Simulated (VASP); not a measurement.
# Ti3Te3Mo2 (R-3m) in VASP: single point with PBE

Aim: the single point of Ti3Te3Mo2 with PBE.

Program: VASP 6.6.1. These are calculated values, not measurements. Logs are shortened: lines on timing, memory, paths and dates and some standing lists are left out, and cuts for length are marked.

**1. The cell of the first run**

It takes space group R-3m (No. 166, trigonal). The conventional cell has a = 8.384 Å, b = 8.384 Å, c = 12.276 Å, α = 90.00°, β = 90.00°, γ = 120.00°. Ti (site symmetry 3m) has 1 Ti at 2.39 Å and 1 Mo at 2.70 Å and 3 Te at 2.96 Å within 3.2 Å. Within 3.2 Å of Ti (site symmetry -3m) lie 2 Ti at 2.39 Å. Within 3.5 Å of Te (site symmetry 2/m) lie 2 Mo at 2.62 Å and 2 Ti at 2.96 Å. Within 2.8 Å of Mo (site symmetry 3m) lie 1 Mo at 2.11 Å and 3 Te at 2.62 Å and 1 Ti at 2.70 Å.

The cell was generated, and may not be a known phase.

**2. Single point, PBE**

INCAR reads:

```
SYSTEM = Ti3Te3Mo2
PREC = Accurate ; ENCUT = 500
EDIFF = 1E-6 ; ISMEAR = 0
SIGMA = 0.2 ; LREAL = .FALSE.
LASPH = .TRUE. ; NELM = 120
ALGO = Normal ; ISIF = 2
LWAVE = .FALSE. ; LCHARG = .TRUE.
GGA = PE ; LELF = .TRUE.
LVHAR = .TRUE. ; NBANDS = 51
GGA_COMPAT = .FALSE.
```

KPOINTS reads:

```
Automatic mesh
0
G
  3 3 3
  0 0 0
```

POSCAR reads:

```
Ti3Te3Mo2
1.0
    4.1921584362      2.4203438016      4.0920568433
   -4.1921584362      2.4203438016      4.0920568433
    0.0000000000     -4.8406876032      4.0920568433
Ti Te Mo
3 3 2
Direct
    0.3055867815      0.3055867815      0.3055867815
    0.6944132185      0.6944132185      0.6944132185
    0.5000000000      0.5000000000      0.5000000000
    0.0000000000      0.0000000000      0.5000000000
    0.5000000000      0.0000000000      0.0000000000
    0.0000000000      0.5000000000      0.0000000000
    0.0859356051      0.0859356051      0.0859356051
    0.9140643949      0.9140643949      0.9140643949
```

Potentials or basis: VASP PAW PBE potentials, release 64 (Ti_sv, Te, Mo_sv).

Started as:

```
$ cat potpaw_PBE.64/Ti_sv/POTCAR potpaw_PBE.64/Te/POTCAR potpaw_PBE.64/Mo_sv/POTCAR > POTCAR
$ mpirun -np 1 vasp_std > vasp.out
```

OUTCAR:

```text
SYSTEM = Ti3Te3Mo2
   PREC = Accurate
   ENCUT = 500
   EDIFF = 1E-6
   ISMEAR = 0
   LREAL = .FALSE.
   LASPH = .TRUE.
   NELM = 120
   ISIF = 2
   GGA = PE

 ion  position               nearest neighbor table
   1  0.306  0.306  0.306-   3 2.39   7 2.70   4 2.96   6 2.96   5 2.96
   2  0.694  0.694  0.694-   3 2.39   8 2.70   4 2.96   6 2.96   5 2.96
   3  0.500  0.500  0.500-   1 2.39   2 2.39
   4  0.000  0.000  0.500-   7 2.62   8 2.62   1 2.96   2 2.96
   5  0.500  0.000  0.000-   7 2.62   8 2.62   1 2.96   2 2.96
   6  0.000  0.500  0.000-   7 2.62   8 2.62   1 2.96   2 2.96
   7  0.086  0.086  0.086-   8 2.11   4 2.62   6 2.62   5 2.62   1 2.70
   8  0.914  0.914  0.914-   7 2.11   4 2.62   6 2.62   5 2.62   2 2.70

  LATTYP: Found a trigonal (rhomboedric) cell.
 ALAT       =     6.3385476003
 COS(alpha) =     0.1251655856

  Lattice vectors:

 A1 = (   4.1921584362,   2.4203438016,   4.0920568433)
 A2 = (  -4.1921584362,   2.4203438016,   4.0920568433)
 A3 = (   0.0000000000,  -4.8406876032,   4.0920568433)

Analysis of symmetry for initial positions (statically):
=====================================================================
 Subroutine PRICEL returns:
 Original cell was already a primitive cell.

 Routine SETGRP: Setting up the symmetry group for a
 trigonal (rhombohedral) supercell.

 Subroutine GETGRP returns: Found 12 space group operations
 (whereof 12 operations were pure point group operations)
 out of a pool of 12 trial point group operations.

The static configuration has the point symmetry D_3d.

Analysis of symmetry for dynamics (positions and initial velocities):
=====================================================================
 Subroutine PRICEL returns:
 Original cell was already a primitive cell.

 Routine SETGRP: Setting up the symmetry group for a
 trigonal (rhombohedral) supercell.

 Subroutine GETGRP returns: Found 12 space group operations
 (whereof 12 operations were pure point group operations)
 out of a pool of 12 trial point group operations.

The dynamic configuration has the point symmetry D_3d.

 Subroutine INISYM returns: Found 12 space group operations
 (whereof 12 operations are pure point group operations),
 and found     1 'primitive' translations

----------------------------------------------------------------------------------------

                                     Primitive cell

  volume of cell :     249.1195

  direct lattice vectors                    reciprocal lattice vectors
     4.192158436  2.420343802  4.092056843     0.119270301  0.068860741  0.081458627
    -4.192158436  2.420343802  4.092056843    -0.119270301  0.068860741  0.081458627
     0.000000000 -4.840687603  4.092056843     0.000000000 -0.137721481  0.081458627

  length of vectors
     6.338547600  6.338547600  6.338547600     0.160008482  0.160008482  0.160008482

  position of ions in fractional coordinates (direct lattice)
     0.305586781  0.305586781  0.305586781
     0.694413219  0.694413219  0.694413219
     0.500000000  0.500000000  0.500000000
     0.000000000  0.000000000  0.500000000
     0.500000000  0.000000000  0.000000000
     0.000000000  0.500000000  0.000000000
     0.085935605  0.085935605  0.085935605
     0.914064395  0.914064395  0.914064395

  ion indices of the primitive-cell ions
   primitive index   ion index
                 1           1
                 2           2
                 3           3
                 4           4
                 5           5
                 6           6
                 7           7
                 8           8

----------------------------------------------------------------------------------------

 KPOINTS: Automatic mesh

Automatic generation of k-mesh.
 Grid dimensions read from file:
 generate k-points for:    3    3    3

 Generating k-lattice:

  Cartesian coordinates                     Fractional coordinates (reciprocal lattice)
     0.039756767  0.022953580  0.027152876     0.333333333  0.000000000  0.000000000
    -0.039756767  0.022953580  0.027152876     0.000000000  0.333333333  0.000000000
     0.000000000 -0.045907160  0.027152876     0.000000000  0.000000000  0.333333333

  Length of vectors
     0.053336161  0.053336161  0.053336161

  Shift w.r.t. Gamma in fractional coordinates (k-lattice)
     0.000000000  0.000000000  0.000000000

 Subroutine IBZKPT returns following result:
 ===========================================

 Found      6 irreducible k-points:

 Following reciprocal coordinates:
            Coordinates               Weight
  0.000000  0.000000  0.000000      1.000000
  0.333333 -0.000000  0.000000      6.000000
  0.333333  0.333333  0.000000      6.000000
 -0.333333  0.333333  0.000000      6.000000
  0.333333  0.333333  0.333333      2.000000
 -0.333333  0.333333  0.333333      6.000000
   k-points           NKPTS =      6   k-points in BZ     NKDIM =      6   number of bands    NBANDS=     51
   number of dos      NEDOS =    301   number of ions     NIONS =      8
   total plane-waves  NPLWV = 110592
   dimension x,y,z NGX =    48 NGY =   48 NGZ =   48
   dimension x,y,z NGXF=    96 NGYF=   96 NGZF=   96
   ions per type =               3   3   2
   NGX,Y,Z   is equivalent  to a cutoff of  12.59, 12.59, 12.59 a.u.
   NGXF,Y,Z  is equivalent  to a cutoff of  25.18, 25.18, 25.18 a.u.
 SYSTEM =  Ti3Te3Mo2
   PREC   = accura    normal or accurate (medium, high low for compatibility)
   ISTART =      0    job   : 0-new  1-cont  2-samecut
   ICHARG =      2    charge: 1-file 2-atom 10-const
   ISPIN  =      1    spin polarized calculation?
   LNONCOLLINEAR =      F non collinear calculations
   LSORBIT =      F    spin-orbit coupling
   LASPH  =      T    aspherical Exc in radial PAW
   ENCUT  =  500.0 eV  36.75 Ry    6.06 a.u.  11.56 11.56 11.56*2*pi/ulx,y,z
   NELM   =    120;   NELMIN=  2; NELMDL= -5     # of ELM steps
   EDIFF  = 0.1E-05   stopping-criterion for ELM
   LREAL  =      F    real-space projection
   EDIFFG = 0.1E-04   stopping-criterion for IOM
   NSW    =      0    number of steps for IOM
   IBRION =     -1    ionic relax: 0-MD 1-quasi-New 2-CG
   NFREE  =      0    steps in history (QN), initial steepest desc. (CG)
   ISIF   =      2    stress and relaxation
   ISYM   =      2    0-nonsym 1-usesym 2-fastsym
   POTIM  = 0.5000    time-step for ionic-motion
   TEBEG  =    0.0;   TEEND  =   0.0 temperature during run
   PSTRESS=    0.0 pullay stress
   NELECT =      82.0000    total number of electrons
   NUPDOWN=      -1.0000    fix difference up-down
   EMIN   =  10.00;   EMAX   =-10.00  energy-range for DOS
   EFERMI =   0.00;   METHOD = LEGACY
   ISMEAR =     0;   SIGMA  =   0.20  broadening in eV -4-tet -1-fermi 0-gaus
   EFERMI_NEDOS =   21; number of points for ismear=-14 and -15
   IALGO  =     38    algorithm
   IMIX   =      4    mixing-type and parameters
     AMIX     =   0.40;   BMIX     =  1.00
     AMIX_MAG =   1.60;   BMIX_MAG =  1.00
  volume/ion in A,a.u.               =      31.14       210.14
  Fermi-wavevector in a.u.,A,eV,Ry     =   1.130343  2.136038 17.383826  1.277675
  Thomas-Fermi vector in A             =   2.267039
   LORBIT       =      0    0 simple, 1 ext, 2 COOP (PROOUT), +10 PAW based schemes
   GGA     = PE    functional components
   LHFCALC =     F    Hartree Fock is set to
   AEXX    =    0.0000 exact exchange contribution
   IVDW    =     0    specifies the selected vdW correction
   LEPSILON=     F    determine dielectric tensor
   LRPA    =     F    only Hartree local field effects (RPA)
 non-spin polarized calculation
 Gauss-broadening in eV      SIGMA  =   0.20
  energy-cutoff  :      500.00
  volume of cell :      249.12
 maximum number of plane-waves:      6329
 NGX is ok and might be reduce to    48

 number of electron      81.9999991 magnetization

 Free energy of the ion-electron system (eV)
  ---------------------------------------------------
  ext. energy  EPLUGINS =         0.00000000
  ---------------------------------------------------
  free energy    TOTEN  =       -46.87073083 eV

  energy without entropy =      -46.66183515  energy(sigma->0) =      -46.76628299

 E-fermi :   5.1405     XC(G=0):  -8.9468

 val. band max:        5.0857529735   @ k =  -0.3333   0.3333   0.3333
 cond. band min:       5.1654509169   @ k =  -0.3333   0.3333   0.3333
 fundamental gap:      0.0796979433
 Fermi energy:         5.1405116050

 k-point     1 :       0.0000    0.0000    0.0000
  band No.  band energies     occupation
      1     -56.0087      2.00000
      2     -55.2638      2.00000
      3     -52.2220      2.00000
      4     -52.1932      2.00000
      5     -51.7640      2.00000
      6     -31.6034      2.00000
[... 43 lines left out ...]
     50       6.4101      0.00000
     51       6.4173      0.00000

 k-point     2 :       0.3333   -0.0000    0.0000
  band No.  band energies     occupation
      1     -56.0088      2.00000
      2     -55.2637      2.00000
      3     -52.2219      2.00000
      4     -52.1933      2.00000
      5     -51.7640      2.00000
      6     -31.6040      2.00000
[... 43 lines left out ...]
     50       6.2576      0.00000
     51       6.4639      0.00000

 k-point     3 :       0.3333    0.3333    0.0000
  band No.  band energies     occupation
      1     -56.0090      2.00000
      2     -55.2635      2.00000
      3     -52.2219      2.00000
      4     -52.1933      2.00000
      5     -51.7640      2.00000
      6     -31.6044      2.00000
[... 43 lines left out ...]
     50       6.5218      0.00000
     51       6.6438      0.00000

 k-point     4 :      -0.3333    0.3333    0.0000
  band No.  band energies     occupation
      1     -56.0090      2.00000
      2     -55.2635      2.00000
      3     -52.2220      2.00000
      4     -52.1932      2.00000
      5     -51.7640      2.00000
      6     -31.6042      2.00000
[... 43 lines left out ...]
     50       6.1607      0.00000
     51       6.4837      0.00000

 k-point     5 :       0.3333    0.3333    0.3333
  band No.  band energies     occupation
      1     -56.0091      2.00000
      2     -55.2634      2.00000
      3     -52.2220      2.00000
      4     -52.1932      2.00000
      5     -51.7640      2.00000
      6     -31.6046      2.00000
[... 43 lines left out ...]
     50       6.2923      0.00000
     51       6.2923      0.00000

 k-point     6 :      -0.3333    0.3333    0.3333
  band No.  band energies     occupation
      1     -56.0091      2.00000
      2     -55.2634      2.00000
      3     -52.2219      2.00000
      4     -52.1933      2.00000
      5     -51.7640      2.00000
      6     -31.6048      2.00000
[... 43 lines left out ...]
     50       6.2830      0.00000
     51       6.5888      0.00000

------------------------ aborting loop because EDIFF is reached ----------------------------------------

  FORCE on cell =-STRESS in cart. coord.  units (eV):
  Direction    XX          YY          ZZ          XY          YZ          ZX
  --------------------------------------------------------------------------------------
  -------------------------------------------------------------------------------------
  Total        0.3707453      0.3707453      0.7938118      0.0000000      0.0000000     -0.0000000
  in kB        2.3843973      2.3843973      5.1052909      0.0000000      0.0000000     -0.0000000
  external PRESSURE =       3.2913618 kB  Pullay stress =       0.0000000 kB

 VOLUME and BASIS-vectors are now :
 -----------------------------------------------------------------------------
  energy-cutoff  :      500.00
  volume of cell :      249.12
      direct lattice vectors                 reciprocal lattice vectors
     4.192158436  2.420343802  4.092056843     0.119270301  0.068860741  0.081458627
    -4.192158436  2.420343802  4.092056843    -0.119270301  0.068860741  0.081458627
     0.000000000 -4.840687603  4.092056843     0.000000000 -0.137721481  0.081458627

 POSITION                                       TOTAL-FORCE (eV/Angst)
 -----------------------------------------------------------------------------------
      0.00000      0.00000      3.75144        -0.000000     -0.000000     -0.004909
      0.00000      0.00000      8.52474        -0.000000     -0.000000      0.004909
      0.00000      0.00000      6.13809        -0.000000     -0.000000      0.000000
      0.00000     -2.42034      2.04603         0.000000     -0.000000      0.000000
      2.09608      1.21017      2.04603        -0.000000     -0.000000      0.000000
     -2.09608      1.21017      2.04603         0.000000     -0.000000     -0.000000
      0.00000      0.00000      1.05496        -0.000000      0.000000      0.398149
      0.00000      0.00000     11.22121        -0.000000     -0.000000     -0.398149
 -----------------------------------------------------------------------------------
    total drift:                               -0.000000     -0.000000      0.000000

  FREE ENERGIE OF THE ION-ELECTRON SYSTEM (eV)
  ---------------------------------------------------
  free  energy   TOTEN  =       -46.8707308324 eV

  energy  without entropy=      -46.6618351545  energy(sigma->0) =      -46.76628299
```

Run time: 4.4 min. Hardware: 1 thread of Intel Xeon 8481C, shared host; peak memory 0.35 GiB.

What came out:

* Free energy: -46.8707 eV
* Pressure: 0.3 GPa
* Largest force: 0.398 eV/Å
* Band gap on the k mesh: zero (bands 41 and 42 overlap by 0.11 eV)

Forces in eV/Å, atoms in the order of the input:
```
Ti   0.000  0.000 -0.005
Ti   0.000  0.000  0.005
Ti   0.000  0.000  0.000
Te   0.000  0.000  0.000
Te   0.000  0.000  0.000
Te   0.000  0.000  0.000
Mo   0.000  0.000  0.398
Mo   0.000  0.000 -0.398
```

Caveat: spin-orbit coupling is left out, which moves the levels of the heavy elements.

The gap in the log of VASP goes by the Fermi energy; the results here count the filled bands.